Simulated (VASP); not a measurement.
Set up this calculation in VASP 6.6.1, as the native input.

| Property | Result |
| --- | --- |
| Task | single point |
| Functional | PBE |
| Potentials or basis | VASP PAW PBE potentials, release 64 (Sn_d, Ge_d, O) |
| Cutoff | 600 eV |
| k mesh | 6 × 6 × 6 |
| Occupations | gaussian, width 0.01 eV |
| Spin | no spin polarisation |
| Dipole correction | no |
| Further INCAR settings | ALGO = Normal; EDIFF = 1e-06; NBANDS = 64 |

The structure of Sn3GeO8 lies in POSCAR:

```
Sn3GeO8
1.0
    3.5483781599      2.0486570858      2.9879000386
   -3.5483781599      2.0486570858      2.9879000386
    0.0000000000     -4.0973141716      2.9879000386
Sn Ge O
3 1 8
Direct
    0.5000000000      0.0000000000      0.5000000000
    0.5000000000      0.5000000000      0.0000000000
    0.0000000000      0.5000000000      0.5000000000
    0.0000000000      0.0000000000      0.0000000000
    0.3516078007      0.3516078007      0.3516078007
    0.1493936700      0.6822852949      0.8382664188
    0.8382664188      0.1493936700      0.6822852949
    0.6822852949      0.8382664188      0.1493936700
    0.6483921993      0.6483921993      0.6483921993
    0.8506063300      0.3177147051      0.1617335812
    0.1617335812      0.8506063300      0.3177147051
    0.3177147051      0.1617335812      0.8506063300
```

The input as run:

INCAR

```
SYSTEM = Sn3GeO8
  PREC = Accurate
  ENCUT = 600
  EDIFF = 1E-6
  ISMEAR = 0
  SIGMA = 0.01
  LREAL = .FALSE.
  LASPH = .TRUE.
  NELM = 120
  ALGO = Normal
  ISIF = 2
  LWAVE = .FALSE.
  LCHARG = .FALSE.
  GGA = PE
  NBANDS = 64
  GGA_COMPAT = .FALSE.
```

KPOINTS

```
regular mesh
0
G
  6 6 6
  0 0 0
```

Potentials or basis: VASP PAW PBE potentials, release 64 (Sn_d, Ge_d, O).

Command:

```console
$ cat potpaw_PBE.64/Sn_d/POTCAR potpaw_PBE.64/Ge_d/POTCAR potpaw_PBE.64/O/POTCAR > POTCAR
$ mpirun -np 1 vasp_std > vasp.out
```

Results of the run:

* Pressure: 0.3 GPa
* Largest force: 0.015 eV/Å
* Band gap on the k mesh: 0.59 eV (least direct gap 0.65 eV)

Caveat: semilocal functionals underestimate gaps, and a narrow one can read as zero; spin-orbit coupling is left out, which moves the levels of the heavy elements.

Run time: 9.4 min on 1 thread of Intel Xeon 8481C (shared host), peak memory 0.46 GiB.
